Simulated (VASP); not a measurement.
PbF2: elastic constants with PBEsol

PbF2:

```
Pb F
1.0
     0.00000    2.96366    2.96366
     2.96366    0.00000    2.96366
     2.96366    2.96366    0.00000
Pb F
1 2
Cartesian
  0.0000 0.0000 0.0000
  4.4455 4.4455 4.4455
  1.4818 1.4818 1.4818
```

```
Program                   : VASP 6.6.1
Task                      : elastic constants
Functional                : PBEsol
Potentials or basis       : VASP PAW PBE potentials, release 64 (Pb_d, F)
Cutoff                    : 600 eV
k mesh                    : 6 × 6 × 6
Occupations               : gaussian, width 0.01 eV
Spin                      : no spin polarisation
Dipole correction         : no
Ions in elastic constants : relaxed
Further INCAR settings    : ALGO = Normal; EDIFF = 1e-08; IBRION = 6; POTIM = 0.015; NSW = 1; ISIF = 3
```

| Property | Result |
| --- | --- |
| Elastic constants C11, C12, C44 | 107, 52, 22 GPa |
| Voigt bulk modulus | 70 GPa |
| Highest phonon frequency at Γ, LO-TO splitting left out | 243 cm⁻¹ |

Phonon frequencies in cm⁻¹ (negative: imaginary):
```csv
q point,frequencies
"(0.000, 0.000, 0.000)",0 0 0 102 102 102 243 243 243
```

Elastic tensor in Voigt notation (GPa, in the Cartesian axes of the cell as first typed):
```
107  52  52   0   0   0
 52 107  52   0   0   0
 52  52 107   0   0   0
  0   0   0  22   0   0
  0   0   0   0  22   0
  0   0   0   0   0  22
```

Clamped-ion elastic tensor (GPa):
```
107  52  52   0   0   0
 52 107  52   0   0   0
 52  52 107   0   0   0
  0   0   0  31   0   0
  0   0   0   0  31   0
  0   0   0   0   0  31
```

It took 8 min on 1 thread of AMD EPYC 9R45 96-Core Processor (Zen 5) (shared host), peak memory 0.29 GiB.

On the elastic constants: the cell is under a tension of 1.3 GPa (a pressure of −1.3 GPa), the mean of the first three numbers on OUTCAR's first "in kB" line. By convention, VASP's IBRION = 6 tables give the curvature of the energy in logarithmic strain, while the moduli and stability follow from the slopes of stress against strain. In a stressed cell the two differ by the pressure in the nine constants of the upper-left block (C11, C12, …, C33). So 1.3 GPa was taken from those nine, and the others, such as C44, are unchanged. That makes C11 107 GPa in place of 108, and the Voigt bulk modulus 70 GPa in place of 72.

Caveat: the cell is under stress, which shifts elastic constants; the PAW data sets were made with another functional, which shifts forces and pressure a little.
